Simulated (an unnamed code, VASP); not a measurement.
Two plane-wave programs on Ca2Zr2N

The input INCAR:

```
PREC     = Accurate       # precision mode
ENCUT    = 600            # plane-wave cutoff, eV
EDIFF    = 1E-6           # SCF threshold, eV
ISMEAR   = 0              # smearing method
SIGMA    = 0.1            # smearing width, eV
LREAL    = False          # projectors in reciprocal space
LASPH    = True           # aspherical terms in the spheres
NELM     = 60             # most SCF steps
ALGO     = Normal         # electronic algorithm
ISIF     = 3              # what is computed and relaxed
LWAVE    = False          # write WAVECAR
LCHARG   = False          # write CHGCAR
GGA      = PE             # functional
IBRION   = 2              # ionic algorithm
NSW      = 90             # ionic steps
EDIFFG   = -0.04          # ionic threshold
```

File KPOINTS:

```
Automatic mesh
0
Gamma
  6 6 4
```

The input POSCAR:

```
Ca2Zr2N
1.0
    4.3057379700      0.0000000000      0.0000000000
   -2.1528689900      3.7288784600      0.0000000000
    0.0000000000      0.0000000000      5.8789292500
Ca Zr N
2 2 1
Direct
    0.3333333300      0.6666666700      0.0000000000
    0.6666666700      0.3333333300      0.0000000000
    0.0000000000      0.0000000000      0.8128344900
    0.0000000000      0.0000000000      0.1871655100
    0.0000000000      0.0000000000      0.5000000000
```

Input for the unnamed code:

```yaml
crystal:
  lattice:
    - [4.30573797, 0.0, 0.0]
    - [-2.15286899, 3.72887846, 0.0]
    - [0.0, 0.0, 5.87892925]
  atoms:
    - { symbol: Ca, position: [0.33333333, 0.66666667, 0.0] }
    - { symbol: Ca, position: [0.66666667, 0.33333333, 0.0] }
    - { symbol: Zr, position: [0.0, 0.0, 0.81283449] }
    - { symbol: Zr, position: [0.0, 0.0, 0.18716551] }
    - { symbol: "N", position: [0.0, 0.0, 0.5] }
basis:
  ecutwfc: 420
kpoints:
  mp_grid: { grid: [6, 6, 4] }
hamiltonian:
  xc: pbe
scf:
  occupations: { method: gaussian, width: 0.1 }
  lower_state_search: "off"
output:
  forces: true
  stress: true
  eigenvalues: true
relax:
  adjacent_minimum: "off"
  f_tol: 0.04
  max_steps: 70
  cell: { stress_tol: 0.4 }
```

Alike in both runs: task relaxation of cell and atoms; functional PBE; k mesh 6 × 6 × 4; occupations gaussian, width 0.1 eV; no spin polarisation.

|  | VASP | unnamed code |
| --- | --- | --- |
| version | VASP 6.6.1 | unnamed code |
| potentials or method | VASP PAW PBE potentials, release 64 (Ca_sv, Zr_sv, N), cutoff 600 eV | scalar-relativistic, plane waves, PAW |
| valence electrons in the cell | 49 | 49 |

VASP gave:

```
gap on the k mesh at the Fermi level, each at its own relaxed structure (eV) : none
relaxed volume (Å³/atom)                                                     : 39.21
relaxed length of the cell vector where the two differ most in proportion (Å)              : 5.835
```

Question: Which values does the unnamed code return?

Answer: gap on the k mesh at the Fermi level, each at its own relaxed structure (eV): none; relaxed volume (Å³/atom): 40.94; relaxed length of the cell vector where the two differ most in proportion (Å): 5.971.

A gap of «none» marks a metal or a gap that the smearing closes.

Noted on VASP's run: the volume moved by over 15 %.

Cost of the runs:

- unnamed code: 68 s of wall time on 1 thread of an Arm Neoverse V1, started by `dft run input.yaml --threads 1 --pin off --max-ram 2560MiB --backend cpu --events-out ev --progress --plain --runs-dir out`.

Each time is that of a single run on a host shared with other jobs, which can slow it. The unnamed code's time covers its whole relaxation, of 13 steps. The unnamed code was a development build.
